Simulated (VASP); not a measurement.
Runs of VASP 6.6.1 on Ta2Ag. The structure is that of space group Fm-3m (No. 225), or close to it. The cells are those of the table. The cell was generated, and may not be a known phase.

```csv
task,cell,k mesh,gap on the mesh (eV),pressure (GPa)
relaxation of cell and atoms,"relaxed from a = 4.445 Å, angles 60.0°, 3 atoms",6 × 6 × 6,none,-0.1
single point,"a = 4.667 Å, angles 60.0°, 3 atoms",4 × 4 × 4,none,-15.8
single point,"a = 4.447 Å, angles 60.0°, 3 atoms",12 × 12 × 12,none,(a)
single point,"a = 4.445 Å, angles 60.0°, 3 atoms",4 × 4 × 4,none,-0.3
relaxation of cell and atoms,"relaxed from a = 4.667 Å, angles 60.0°, 3 atoms",4 × 4 × 4,none,0.1
single point,"a = 4.445 Å, angles 60.0°, 3 atoms",6 × 6 × 6,none,-0.1
```

Alike in all rows: level PBE; potentials or basis VASP PAW PBE potentials, release 64 (Ta_pv, Ag); no spin polarisation; cutoff (eV) 500; smearing gaussian 0.1 eV.

Question: Estimate the missing entries.

Answer: (a) -0.2.

Caveats: some runs use coarse meshes; spin-orbit coupling is left out, which moves the levels of the heavy elements; the relaxation stopped at its first step, so nothing moved (at least some runs).

A k mesh can miss the band edges, and the runs leave out spin-orbit coupling on Ag, Ta.

A gap of «none» marks levels without a gap at the run's occupations.

Wall times with 3 atoms in the input: PBE single point (4 runs), 18 to 53 s each; PBE cell relaxation (2 runs), 23 to 72 s each. They ran on one MPI rank of Intel Xeon (Emerald Rapids) or Intel Xeon 8481C. Launch command: `mpirun -np 1 vasp_std > vasp.out`. Each time covers all that its run computed. The hosts were shared with other jobs.
